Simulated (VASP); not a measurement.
Here is a VASP 6.6.1 calculation.

File INCAR:

```
SYSTEM = AlCu
PREC = Accurate ; ENCUT = 600
EDIFF = 1E-7 ; ISMEAR = 0
SIGMA = 0.1 ; LREAL = .False.
LASPH = .True. ; NELM = 120
ALGO = Normal ; ISIF = 3
LWAVE = .False. ; LCHARG = .False.
GGA = PE ; IBRION = 2
NSW = 90 ; EDIFFG = -0.04
GGA_COMPAT = .False. ; NELMIN = 4
```

KPOINTS

```
Automatic mesh
0
Gamma
  6 6 6
  0 0 0
```

POSCAR

```
AlCu
1.0
    0.0000000000      2.3238485500      2.3238485500
    2.3238485500      0.0000000000      2.3238485500
    2.3238485500      2.3238485500      0.0000000000
Al Cu
1 1
Direct
    0.0000000000      0.0000000000      0.0000000000
    0.5000000000      0.5000000000      0.5000000000
```

Potentials or basis: VASP PAW PBE potentials, release 64 (Al, Cu).

Launch:

```console
$ cat potpaw_PBE.64/Al/POTCAR potpaw_PBE.64/Cu/POTCAR > POTCAR
$ mpirun -np 1 vasp_std > vasp.out
```

(1) Estimate the band gap on the k mesh.

(2) Estimate the space group after relaxing (to 0.1 Å).

(3) What does it give for the relaxed volume?

## Answers

(1) zero (bands 7 and 8 overlap by 6.84 eV).

(2) Fm-3m (No. 225).

(3) 16.21 Å³/atom.

Caveat: the k points lie up to 0.36 Å⁻¹ apart in the final cell, too coarse for converged energies and pressures of a metal; the volume moved by over 15 % at a fixed basis, so the end points are rough.

Timing: the PBE cell relaxation behind this (2 atoms in its input) took 38 s of wall time on one MPI rank of Intel Xeon 8481C. The host was shared with other jobs.
